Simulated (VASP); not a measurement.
## Ni: single point with LDA

Crystal: Ni.

```xyz
2
Lattice="-1.3591 1.3591 1.3591 1.3591 -1.3591 1.3591 2.7181 2.7181 0.0000" Properties=species:S:1:pos:R:3 pbc="T T T"
Ni   -0.0858    0.0858   -0.1690
Ni    1.4448    1.2733    1.5281
```

This cell differs from its parent crystal: atoms displaced along several vibrational modes.

```yaml
Program: VASP 6.6.1
Task: single point
Functional: LDA
Potentials_or_basis: VASP PAW LDA potentials, release 64 (Ni)
Cutoff: 520 eV
k_mesh: 20 × 20 × 12
Occupations: gaussian, width 0.15 eV
Spin: no spin polarisation
Dipole_correction: no
Further_INCAR_settings: ALGO = Fast; EDIFF = 1e-06; NBANDS = 17
```

```
Pressure               : 6.4 GPa
Largest force          : 1.403 eV/Å
Band gap on the k mesh : zero (bands 10 and 11 overlap by 0.87 eV)
```

Forces on the atoms (eV/Å):
```
Ni  -0.126  0.126  1.392
Ni   0.126 -0.126 -1.392
```

Stress tensor (GPa, compression positive):
```
10.49  6.40 -2.60
 6.40 10.49  2.60
-2.60  2.60 -1.88
```

Levels at points of the mesh, in eV from the Fermi level:
```csv
k point,band 7,band 8,band 9,band 10,band 11,band 12,band 13,band 14
"(0.00, 0.00, 0.00)",-0.78,-0.76,-0.70,-0.58,0.11,0.26,7.35,20.35
"(0.50, 0.00, 0.00)",-1.39,-0.53,-0.14,-0.11,1.86,2.64,10.85,11.56
"(0.00, 0.50, 0.00)",-1.26,-0.51,-0.49,-0.22,1.37,3.25,9.48,10.16
"(0.50, 0.50, 0.00)",-0.62,-0.37,0.22,0.37,1.11,6.83,10.67,10.88
"(0.00, 0.00, 0.50)",-1.09,-1.09,-0.63,-0.63,-0.29,-0.29,16.69,16.69
"(0.50, 0.00, 0.50)",-0.44,-0.44,0.02,0.02,0.66,0.66,7.26,7.26
"(0.00, 0.50, 0.50)",-0.58,-0.58,-0.07,-0.07,1.51,1.51,6.73,6.73
"(0.50, 0.50, 0.50)",-0.41,-0.41,0.29,0.29,4.74,4.74,8.44,8.44
```

Run time: 10 min on 1 thread of Intel Xeon 8259CL, on a shared host, peak memory 0.47 GiB.

Caveat: the cell differs from its parent crystal (atoms displaced along several vibrational modes); the stress differs along the axes, from -2 to 10 GPa; the run has no spin polarisation; forces of over 1 eV/Å act on the atoms, so gaps and moduli don't describe the material at rest. Spin polarisation is off, so any magnetic state and its effect on volume and gap are missing.
